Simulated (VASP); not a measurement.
# Ir (Fd-3m) in VASP: notebook

Runs on Ir. Level: PBE. Tasks: single point, relaxation of cell and atoms.

Everything below comes from runs of VASP 6.6.1. Logs are shortened: lines on timing, memory, paths and dates and some standing lists are left out, and cuts for length are marked.

### Step 1. The cell of the first run

The structure is cubic, space group Fd-3m (No. 227). Conventional cell: a = 5.568 Å, b = 5.568 Å, c = 5.568 Å, α = 90.00°, β = 90.00°, γ = 90.00°. Ir (site symmetry -43m) has 4 Ir at 2.41 Å within 3.2 Å.

This isn't the form of Ir at room conditions, which is fcc.

### Step 2. Single point, PBE

Input file INCAR:

```
SYSTEM = Ir
PREC     = Accurate       ! precision mode
ENCUT    = 520            ! plane-wave cutoff, eV
EDIFF    = 1E-6           ! SCF threshold, eV
ISMEAR   = -1             ! smearing method
SIGMA    = 0.05           ! smearing width, eV
LREAL    = .False.        ! projectors in reciprocal space
LASPH    = .True.         ! aspherical terms in the spheres
NELM     = 100            ! most SCF steps
ALGO     = Normal         ! electronic algorithm
ISIF     = 2              ! what is computed and relaxed
LWAVE    = .False.        ! write WAVECAR
LCHARG   = .True.         ! write CHGCAR
GGA      = PE             ! functional
LELF     = .True.         ! ELF
LVHAR    = .True.       
NBANDS   = 16             ! bands
```

Input file KPOINTS:

```
Automatic mesh
0
Gamma
  12 12 12
  0 0 0
```

Input file POSCAR:

```
Ir
1.0
    0.0000000000      2.7838723031      2.7838723031
    2.7838723031      0.0000000000      2.7838723031
    2.7838723031      2.7838723031      0.0000000000
Ir
2
Direct
    0.0000000000      0.0000000000      0.0000000000
    0.2500000000      0.2500000000      0.2500000000
```

Potentials or basis: VASP PAW PBE potentials, release 64 (Ir).

Run with:

```sh
> cat potpaw_PBE.64/Ir/POTCAR > POTCAR
> mpirun -np 1 vasp_std > vasp.out
```

OUTCAR:

```text
SYSTEM = Ir
   PREC = Accurate
   ENCUT = 520
   EDIFF = 1E-6
   ISMEAR = -1
   LREAL = .False.
   LASPH = .True.
   NELM = 100
   ISIF = 2
   GGA = PE

 ion  position               nearest neighbor table
   1  0.000  0.000  0.000-   2 2.41   2 2.41   2 2.41   2 2.41
   2  0.250  0.250  0.250-   1 2.41   1 2.41   1 2.41   1 2.41

  LATTYP: Found a face centered cubic cell.
 ALAT       =     5.5677446062

  Lattice vectors:

 A1 = (   0.0000000000,   2.7838723031,   2.7838723031)
 A2 = (   2.7838723031,   0.0000000000,   2.7838723031)
 A3 = (   2.7838723031,   2.7838723031,   0.0000000000)

Analysis of symmetry for initial positions (statically):
=====================================================================
 Subroutine PRICEL returns:
 Original cell was already a primitive cell.

 Routine SETGRP: Setting up the symmetry group for a
 face centered cubic supercell.

 Subroutine GETGRP returns: Found 48 space group operations
 (whereof 24 operations were pure point group operations)
 out of a pool of 48 trial point group operations.

The static configuration has the point symmetry T_d .
 The point group associated with its full space group is O_h .

Analysis of symmetry for dynamics (positions and initial velocities):
=====================================================================
 Subroutine PRICEL returns:
 Original cell was already a primitive cell.

 Routine SETGRP: Setting up the symmetry group for a
 face centered cubic supercell.

 Subroutine GETGRP returns: Found 48 space group operations
 (whereof 24 operations were pure point group operations)
 out of a pool of 48 trial point group operations.

The dynamic configuration has the point symmetry T_d .
 The point group associated with its full space group is O_h .

 Subroutine INISYM returns: Found 48 space group operations
 (whereof 24 operations are pure point group operations),
 and found     1 'primitive' translations

----------------------------------------------------------------------------------------

                                     Primitive cell

  volume of cell :      43.1497

  direct lattice vectors                    reciprocal lattice vectors
     0.000000000  2.783872303  2.783872303    -0.179605939  0.179605939  0.179605939
     2.783872303  0.000000000  2.783872303     0.179605939 -0.179605939  0.179605939
     2.783872303  2.783872303  0.000000000     0.179605939  0.179605939 -0.179605939

  length of vectors
     3.936989967  3.936989967  3.936989967     0.311086612  0.311086612  0.311086612

  position of ions in fractional coordinates (direct lattice)
     0.000000000  0.000000000  0.000000000
     0.250000000  0.250000000  0.250000000

  ion indices of the primitive-cell ions
   primitive index   ion index
                 1           1
                 2           2

----------------------------------------------------------------------------------------

 KPOINTS: Automatic mesh

Automatic generation of k-mesh.
 Grid dimensions read from file:
 generate k-points for:   12   12   12

 Generating k-lattice:

  Cartesian coordinates                     Fractional coordinates (reciprocal lattice)
    -0.014967162  0.014967162  0.014967162     0.083333333  0.000000000  0.000000000
     0.014967162 -0.014967162  0.014967162     0.000000000  0.083333333  0.000000000
     0.014967162  0.014967162 -0.014967162     0.000000000  0.000000000  0.083333333

  Length of vectors
     0.025923884  0.025923884  0.025923884

  Shift w.r.t. Gamma in fractional coordinates (k-lattice)
     0.000000000  0.000000000  0.000000000

 Subroutine IBZKPT returns following result:
 ===========================================

 Found     72 irreducible k-points:

 Following reciprocal coordinates:
            Coordinates               Weight
  0.000000  0.000000  0.000000      1.000000
  0.083333  0.000000  0.000000      8.000000
  0.166667  0.000000  0.000000      8.000000
  0.250000  0.000000  0.000000      8.000000
  0.333333  0.000000  0.000000      8.000000
  0.416667  0.000000  0.000000      8.000000
[... 16 lines left out ...]
  0.500000  0.166667  0.000000     24.000000
 -0.416667  0.166667  0.000000     24.000000
 [... further k-points ...]
   k-points           NKPTS =     72   k-points in BZ     NKDIM =     72   number of bands    NBANDS=     16
   number of dos      NEDOS =    301   number of ions     NIONS =      2
   total plane-waves  NPLWV =  27000
   dimension x,y,z NGX =    30 NGY =   30 NGZ =   30
   dimension x,y,z NGXF=    60 NGYF=   60 NGZF=   60
   ions per type =               2
   NGX,Y,Z   is equivalent  to a cutoff of  12.67, 12.67, 12.67 a.u.
   NGXF,Y,Z  is equivalent  to a cutoff of  25.34, 25.34, 25.34 a.u.
 SYSTEM =  Ir
   PREC   = accura    normal or accurate (medium, high low for compatibility)
   ISTART =      0    job   : 0-new  1-cont  2-samecut
   ICHARG =      2    charge: 1-file 2-atom 10-const
   ISPIN  =      1    spin polarized calculation?
   LNONCOLLINEAR =      F non collinear calculations
   LSORBIT =      F    spin-orbit coupling
   LASPH  =      T    aspherical Exc in radial PAW
   ENCUT  =  520.0 eV  38.22 Ry    6.18 a.u.   7.32  7.32  7.32*2*pi/ulx,y,z
   NELM   =    100;   NELMIN=  2; NELMDL= -5     # of ELM steps
   EDIFF  = 0.1E-05   stopping-criterion for ELM
   LREAL  =      F    real-space projection
   EDIFFG = 0.1E-04   stopping-criterion for IOM
   NSW    =      0    number of steps for IOM
   IBRION =     -1    ionic relax: 0-MD 1-quasi-New 2-CG
   NFREE  =      0    steps in history (QN), initial steepest desc. (CG)
   ISIF   =      2    stress and relaxation
   ISYM   =      2    0-nonsym 1-usesym 2-fastsym
   POTIM  = 0.5000    time-step for ionic-motion
   TEBEG  =    0.0;   TEEND  =   0.0 temperature during run
   PSTRESS=    0.0 pullay stress
   NELECT =      18.0000    total number of electrons
   NUPDOWN=      -1.0000    fix difference up-down
   EMIN   =  10.00;   EMAX   =-10.00  energy-range for DOS
   EFERMI =   0.00;   METHOD = LEGACY
   ISMEAR =    -1;   SIGMA  =   0.05  broadening in eV -4-tet -1-fermi 0-gaus
   EFERMI_NEDOS =   21; number of points for ismear=-14 and -15
   IALGO  =     38    algorithm
   IMIX   =      4    mixing-type and parameters
     AMIX     =   0.40;   BMIX     =  1.00
     AMIX_MAG =   1.60;   BMIX_MAG =  1.00
  volume/ion in A,a.u.               =      21.57       145.59
  Fermi-wavevector in a.u.,A,eV,Ry     =   1.223225  2.311560 20.358118  1.496279
  Thomas-Fermi vector in A             =   2.358344
   LORBIT       =      0    0 simple, 1 ext, 2 COOP (PROOUT), +10 PAW based schemes
   GGA     = PE    functional components
   LHFCALC =     F    Hartree Fock is set to
   AEXX    =    0.0000 exact exchange contribution
   IVDW    =     0    specifies the selected vdW correction
   LEPSILON=     F    determine dielectric tensor
   LRPA    =     F    only Hartree local field effects (RPA)
 non-spin polarized calculation
  energy-cutoff  :      520.00
  volume of cell :       43.15
 maximum number of plane-waves:      1211
 NGX is ok and might be reduce to    30
   NGX = 15   NGY = 15   NGZ = 15

 number of electron      17.9999998 magnetization

 Free energy of the ion-electron system (eV)
  ---------------------------------------------------
  ext. energy  EPLUGINS =         0.00000000
  ---------------------------------------------------
  free energy    TOTEN  =       -15.71541333 eV

  energy without entropy =      -15.69963339  energy(sigma->0) =      -15.70752336

 E-fermi :   5.1839     XC(G=0): -11.1620

 val. band max:        5.1408678423   @ k =   0.4167   0.3333   0.0000
 cond. band min:       5.2186331436   @ k =  -0.3333   0.3333   0.0000
 fundamental gap:      0.0777653013
 Fermi energy:         5.1839313920

 k-point     1 :       0.0000    0.0000    0.0000
  band No.  band energies     occupation
      1      -2.7819      2.00000
      2       0.1549      2.00000
      3       0.1549      2.00000
      4       0.5399      2.00000
      5       0.5399      2.00000
      6       0.5399      2.00000
[... 8 lines left out ...]
     15      17.6314      0.00000
     16      17.6314      0.00000

 k-point     2 :       0.0833    0.0000    0.0000
  band No.  band energies     occupation
      1      -2.6622      2.00000
      2       0.0641      2.00000
      3       0.0641      2.00000
      4       0.5261      2.00000
      5       0.6753      2.00000
      6       0.6753      2.00000
[... 8 lines left out ...]
     15      17.1929      0.00000
     16      17.1950      0.00000

 k-point     3 :       0.1667    0.0000    0.0000
  band No.  band energies     occupation
      1      -2.3193      2.00000
      2      -0.0403      2.00000
      3      -0.0403      2.00000
      4       0.4907      2.00000
      5       0.8808      2.00000
      6       0.8808      2.00000
[... 8 lines left out ...]
     15      16.2595      0.00000
     16      17.6181      0.00000

 k-point     4 :       0.2500    0.0000    0.0000
  band No.  band energies     occupation
      1      -1.8089      2.00000
      2      -0.0621      2.00000
      3      -0.0621      2.00000
      4       0.4444      2.00000
      5       0.9794      2.00000
      6       0.9794      2.00000
[... 8 lines left out ...]
     15      15.3234      0.00000
     16      18.2433      0.00000

 k-point     5 :       0.3333    0.0000    0.0000
  band No.  band energies     occupation
      1      -1.2440      2.00000
      2       0.0129      2.00000
      3       0.0129      2.00000
      4       0.3838      2.00000
      5       0.9040      2.00000
      6       0.9040      2.00000
[... 8 lines left out ...]
     15      15.0058      0.00000
     16      18.3638      0.00000

 k-point     6 :       0.4167    0.0000    0.0000
  band No.  band energies     occupation
      1      -0.7895      2.00000
      2       0.1726      2.00000
      3       0.1726      2.00000
      4       0.2957      2.00000
      5       0.7018      2.00000
      6       0.7018      2.00000
[... 8 lines left out ...]
     15      14.8975      0.00000
     16      18.3193      0.00000

 k-point     7 :       0.5000    0.0000    0.0000
  band No.  band energies     occupation
      1      -0.6073      2.00000
      2       0.2376      2.00000
      3       0.3273      2.00000
      4       0.3273      2.00000
      5       0.5246      2.00000
      6       0.5246      2.00000
[... 8 lines left out ...]
     15      14.8668      0.00000
     16      18.2903      0.00000

 k-point     8 :       0.0833    0.0833    0.0000
  band No.  band energies     occupation
      1      -2.6214      2.00000
      2      -0.0916      2.00000
      3       0.2350      2.00000
      4       0.5356      2.00000
      5       0.5356      2.00000
      6       0.8203      2.00000
[... 8 lines left out ...]
     15      16.2951      0.00000
     16      17.6004      0.00000

 k-point     9 :       0.1667    0.0833    0.0000
  band No.  band energies     occupation
      1      -2.3498      2.00000
      2      -0.2331      2.00000
      3       0.2134      2.00000
      4       0.5094      2.00000
      5       0.6567      2.00000
      6       1.0406      2.00000
[... 8 lines left out ...]
     15      16.5118      0.00000
     16      16.8358      0.00000
[... 172 lines left out ...]
 k-point    19 :       0.1667    0.1667    0.0000
  band No.  band energies     occupation
      1      -2.1495      2.00000
      2      -0.4032      2.00000
      3       0.4725      2.00000
      4       0.5163      2.00000
      5       0.5163      2.00000
      6       1.2337      2.00000
[... 8 lines left out ...]
     15      15.5296      0.00000
     16      15.9796      0.00000

 k-point    20 :       0.2500    0.1667    0.0000
  band No.  band energies     occupation
      1      -1.7469      2.00000
      2      -0.4998      2.00000
      3       0.4307      2.00000
      4       0.4670      2.00000
      5       0.6954      2.00000
      6       1.4302      2.00000
[... 8 lines left out ...]
     15      15.1394      0.00000
     16      16.4519      0.00000

 k-point    21 :       0.3333    0.1667    0.0000
  band No.  band energies     occupation
      1      -1.2185      2.00000
      2      -0.5077      2.00000
      3       0.3512      2.00000
      4       0.4157      2.00000
      5       0.7957      2.00000
      6       1.4794      2.00000
[... 8 lines left out ...]
     15      15.0840      0.00000
     16      17.5044      0.00000

 k-point    22 :       0.4167    0.1667    0.0000
  band No.  band energies     occupation
      1      -0.7054      2.00000
      2      -0.4470      2.00000
      3       0.2289      2.00000
      4       0.3747      2.00000
      5       0.8576      2.00000
      6       1.3466      2.00000
[... 8 lines left out ...]
     15      15.0924      0.00000
     16      18.8114      0.00000

 k-point    23 :       0.5000    0.1667    0.0000
  band No.  band energies     occupation
      1      -0.4031      2.00000
      2      -0.3393      2.00000
      3       0.2047      2.00000
      4       0.2226      2.00000
      5       1.0095      2.00000
      6       1.1332      2.00000
[... 8 lines left out ...]
     15      15.1606      0.00000
     16      19.4435      0.00000

 k-point    24 :      -0.4167    0.1667    0.0000
  band No.  band energies     occupation
      1      -0.4261      2.00000
      2      -0.1799      2.00000
      3       0.0135      2.00000
      4       0.3218      2.00000
      5       0.8699      2.00000
      6       1.2400      2.00000
[... 8 lines left out ...]
     15      15.2734      0.00000
     16      19.0613      0.00000

 [... further k-points ...]
[... 5 lines left out ...]
  --------------------------------------------------------------------------------------
  -------------------------------------------------------------------------------------
  Total       -0.1010475     -0.1010475     -0.1010475      0.0000000      0.0000000      0.0000000
  in kB       -3.7519587     -3.7519587     -3.7519587      0.0000000      0.0000000      0.0000000
  external PRESSURE =      -3.7519587 kB  Pullay stress =       0.0000000 kB

 VOLUME and BASIS-vectors are now :
 -----------------------------------------------------------------------------
  energy-cutoff  :      520.00
  volume of cell :       43.15
      direct lattice vectors                 reciprocal lattice vectors
     0.000000000  2.783872303  2.783872303    -0.179605939  0.179605939  0.179605939
     2.783872303  0.000000000  2.783872303     0.179605939 -0.179605939  0.179605939
     2.783872303  2.783872303  0.000000000     0.179605939  0.179605939 -0.179605939

 POSITION                                       TOTAL-FORCE (eV/Angst)
 -----------------------------------------------------------------------------------
      0.00000      0.00000      0.00000         0.000000      0.000000     -0.000000
      1.39194      1.39194      1.39194        -0.000000     -0.000000      0.000000
 -----------------------------------------------------------------------------------
    total drift:                                0.000000     -0.000000      0.000000

  FREE ENERGIE OF THE ION-ELECTRON SYSTEM (eV)
  ---------------------------------------------------
  free  energy   TOTEN  =       -15.7154133252 eV

  energy  without entropy=      -15.6996333850  energy(sigma->0) =      -15.70752336
```

Wall time 62 s (1 thread of Intel Xeon 8259CL, shared host); peak memory 0.2 GiB.

What came out:

```yaml
Free_energy: -15.7154 eV
Pressure: -0.4 GPa
Band_gap_on_the_k_mesh: zero (bands 9 and 10 overlap by 1.50 eV)
```

Caveat: spin-orbit coupling is left out, which moves the levels of the heavy elements.

(Continued in part 2 of 2.)

The gap in the log of VASP goes by the Fermi energy; the results here count the filled bands.